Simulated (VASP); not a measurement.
# BN in VASP: relaxation of the atoms with PBE

Aim: the relaxation of the atoms of BN with PBE.

Program: VASP 6.6.1. These are calculated values, not measurements. Logs are shortened: lines on timing, memory, paths and dates and some standing lists are left out, and cuts for length are marked.

### 1 The cell of the first run

The cell holds a sheet with vacuum, 2 atoms: a = 2.502 Å, b = 2.502 Å, c = 16.000 Å, α = 90.00°, β = 90.00°, γ = 60.04°.

### 2 Relaxation of the atoms, PBE (atoms moved at random)

INCAR reads:

```
SYSTEM = BN
  GGA = PE
  LDIPOL = .TRUE.
  IDIPOL = 3
  DIPOL = 0.5 0.5 0.501
  ISMEAR = 0
  SIGMA = 0.03
  LWAVE = .FALSE.
  LCHARG = .FALSE.
  ISIF = 0
  NSW = 120
  PREC = Accurate
  LASPH = .TRUE.
  LREAL = .FALSE.
  ALGO = Normal
  EDIFF = 1E-7
  NELM = 120
  GGA_COMPAT = .FALSE.
  IBRION = 2
  EDIFFG = -0.002
  NELMIN = 4
  ENCUT = 800
  EFERMI = MIDGAP
  NELMDL = -8
```

KPOINTS reads:

```
Automatic mesh
0
Gamma
  10 10 1
  0 0 0
```

POSCAR reads:

```
BN
1.0
    2.5017062525      0.0000000000      0.0000000000
    1.2492946936     -2.1674401819      0.0000000000
    0.0000000000      0.0000000000    -16.0000000000
N B
1 1
Direct
   -0.0048640000      1.0100610000      0.4983120000
    0.6969120000      0.6473450000      0.5042020000
```

Potentials or basis: VASP PAW PBE potentials, release 64 (N, B).

On the command line:

```sh
> cat potpaw_PBE.64/N/POTCAR potpaw_PBE.64/B/POTCAR > POTCAR
> mpirun -np 1 vasp_std > vasp.out
```

OUTCAR:

```text
SYSTEM = BN
   GGA = PE
   ISMEAR = 0
   ISIF = 0
   NSW = 120
   PREC = Accurate
   LASPH = .TRUE.
   LREAL = .FALSE.
   EDIFF = 1E-7
   NELM = 120
   IBRION = 2
   EDIFFG = -0.002
   NELMIN = 4
   ENCUT = 800
   EFERMI = MIDGAP
   NELMDL = -8

 ion  position               nearest neighbor table
   1  0.995  0.010  0.498-   2 1.39   2 1.44   2 1.52
   2  0.697  0.647  0.504-   1 1.39   1 1.44   1 1.52

  LATTYP: Found a base centered orthorhombic cell.
 ALAT       =     2.5032642000
 B/A-ratio  =     1.7306133647
 C/A-ratio  =     6.3916545445

  Lattice vectors:

 A1 = (  -1.2492946936,   2.1674401819,   0.0000000000)
 A2 = (   2.5017062525,   0.0000000000,   0.0000000000)
 A3 = (   0.0000000000,   0.0000000000, -16.0000000000)

Analysis of symmetry for initial positions (statically):
=====================================================================
 Subroutine PRICEL returns:
 Original cell was already a primitive cell.

 Routine SETGRP: Setting up the symmetry group for a
 base centered orthorhombic supercell.

 Subroutine GETGRP returns: Found  1 space group operations
 (whereof  1 operations were pure point group operations)
 out of a pool of  8 trial point group operations.

The static configuration has the point symmetry C_1 .

Analysis of symmetry for dynamics (positions and initial velocities):
=====================================================================
 Subroutine PRICEL returns:
 Original cell was already a primitive cell.

 Routine SETGRP: Setting up the symmetry group for a
 base centered orthorhombic supercell.

 Subroutine GETGRP returns: Found  1 space group operations
 (whereof  1 operations were pure point group operations)
 out of a pool of  8 trial point group operations.

The dynamic configuration has the point symmetry C_1 .

 Subroutine INISYM returns: Found  1 space group operations
 (whereof  1 operations are pure point group operations),
 and found     1 'primitive' translations

----------------------------------------------------------------------------------------

                                     Primitive cell

  volume of cell :      86.7568

  direct lattice vectors                    reciprocal lattice vectors
     2.501706253  0.000000000  0.000000000     0.399727186  0.230399462  0.000000000
[... 127 lines left out ...]
  volume of cell :       86.76
 maximum number of plane-waves:      4488
   NGX = 11   NGY = 11   NGZ = 73

--------------------------------------- Ionic step        1  -------------------------------------------

 number of electron       8.0000000 magnetization

 Free energy of the ion-electron system (eV)
  ---------------------------------------------------
  ext. energy  EPLUGINS =         0.00000000
  ---------------------------------------------------
  free energy    TOTEN  =       -17.41213353 eV

  energy without entropy =      -17.41213353  energy(sigma->0) =      -17.41213353

------------------------ aborting loop because EDIFF is reached ----------------------------------------

 VOLUME and BASIS-vectors are now :
 -----------------------------------------------------------------------------
  energy-cutoff  :      800.00
  volume of cell :       86.76
      direct lattice vectors                 reciprocal lattice vectors
     2.501706253  0.000000000  0.000000000     0.399727186  0.230399462  0.000000000
     1.249294694 -2.167440182  0.000000000     0.000000000 -0.461373748  0.000000000
     0.000000000  0.000000000-16.000000000     0.000000000  0.000000000 -0.062500000
[... 64 lines left out ...]
  FREE ENERGIE OF THE ION-ELECTRON SYSTEM (eV)
  ---------------------------------------------------
  free  energy   TOTEN  =       -17.5803484837 eV

  energy  without entropy=      -17.5803484837  energy(sigma->0) =      -17.58034848

 vacuum level on the upper side and lower side of the slab       (xc-potential included)         0.052        -0.110

 added-field ion interaction         -0.000002 eV  (added to PSCEN)

[... ionic steps 4 to 9 ...]

--------------------------------------- Ionic step       10  -------------------------------------------

 number of electron       8.0000000 magnetization

------------------------ aborting loop because EDIFF is reached ----------------------------------------
[... 51 lines left out ...]
--------------------------------------- Ionic step       12  -------------------------------------------

 number of electron       8.0000000 magnetization

 DIPCOR: dipole corrections for dipol
 direction  3 min pos     1,
 dipolmoment           0.000000      0.000000      0.000018 electrons x Angstroem
 Tr[quadrupol]        -3.451043

 energy correction for charged system         0.000000 eV

 dipol+quadrupol energy correction           -0.000000 eV

 added-field ion interaction          0.000006 eV  (added to PSCEN)

 Free energy of the ion-electron system (eV)
  ---------------------------------------------------
  ext. energy  EPLUGINS =         0.00000000
  ---------------------------------------------------
  free energy    TOTEN  =       -17.60769118 eV

  energy without entropy =      -17.60769118  energy(sigma->0) =      -17.60769118

 E-fermi :  -1.8750     XC(G=0):  -2.6205

 val. band max:       -4.3069560566   @ k =  -0.3000   0.4000   0.0000
 cond. band min:       0.5569086439   @ k =   0.0000   0.0000   0.0000
 fundamental gap:      4.8638647006
 Fermi energy:        -1.8750237064

 k-point     1 :       0.0000    0.0000    0.0000
  band No.  band energies     occupation
      1     -21.8039      2.00000
      2      -9.3820      2.00000
      3      -5.4637      2.00000
      4      -5.4537      2.00000
      5       0.5569      0.00000
      6       1.5298      0.00000
      7       2.0273      0.00000
      8       3.5798      0.00000
[... 243 lines left out ...]
 k-point    24 :      -0.1000    0.3000    0.0000
  band No.  band energies     occupation
      1     -19.5765      2.00000
      2     -11.2887      2.00000
      3      -8.3336      2.00000
      4      -6.3239      2.00000
      5       2.5840      0.00000
      6       4.5370      0.00000
      7       5.8110      0.00000
      8       6.1166      0.00000

 [... further k-points ...]

------------------------ aborting loop because EDIFF is reached ----------------------------------------

 vacuum level on the upper side and lower side of the slab       (xc-potential included)        -0.039        -0.013

 VOLUME and BASIS-vectors are now :
 -----------------------------------------------------------------------------
  energy-cutoff  :      800.00
  volume of cell :       86.76
      direct lattice vectors                 reciprocal lattice vectors
     2.501706253  0.000000000  0.000000000     0.399727186  0.230399462  0.000000000
     1.249294694 -2.167440182  0.000000000     0.000000000 -0.461373748  0.000000000
     0.000000000  0.000000000-16.000000000     0.000000000  0.000000000 -0.062500000
[... 8 lines left out ...]
  FREE ENERGIE OF THE ION-ELECTRON SYSTEM (eV)
  ---------------------------------------------------
  free  energy   TOTEN  =       -17.6076911809 eV

  energy  without entropy=      -17.6076911809  energy(sigma->0) =      -17.60769118

 reached required accuracy - stopping structural energy minimisation

 vacuum level on the upper side and lower side of the slab         1.648         1.670
```

Run time: 3.8 min. Hardware: 1 thread of Intel Xeon 6975P-C (Granite Rapids), shared host; peak memory 0.32 GiB.

What came out:

```
Free energy               : -17.6077 eV
Energy gained by relaxing : 97.8 meV/atom
Ionic steps               : 12
Band gap on the k mesh    : 4.86 eV (least direct gap 5.03 eV)
```

The path:
```tsv
step	energy change (eV)	largest force (eV/Å)
1	0.0000	3.4440
2	0.8965	10.4244
3	-0.1682	0.9857
4	-0.1809	1.0064
5	-0.1920	0.4964
6	-0.1858	0.8375
7	-0.1955	0.0733
8	-0.1954	0.1259
9	-0.1956	0.0102
10	-0.1956	0.0109
11	-0.1956	0.0046
12	-0.1956	0.0015
```

Final structure:
```xyz
2
Lattice="2.5017 0.0000 0.0000 1.2493 -2.1674 0.0000 0.0000 0.0000 -16.0000" Properties=species:S:1:pos:R:3 pbc="T T T"
N     1.2754   -2.1575   -8.0201
B     2.5265   -1.4348   -8.0201
```

Caveat: the cell differs from its parent crystal (atoms moved at random).
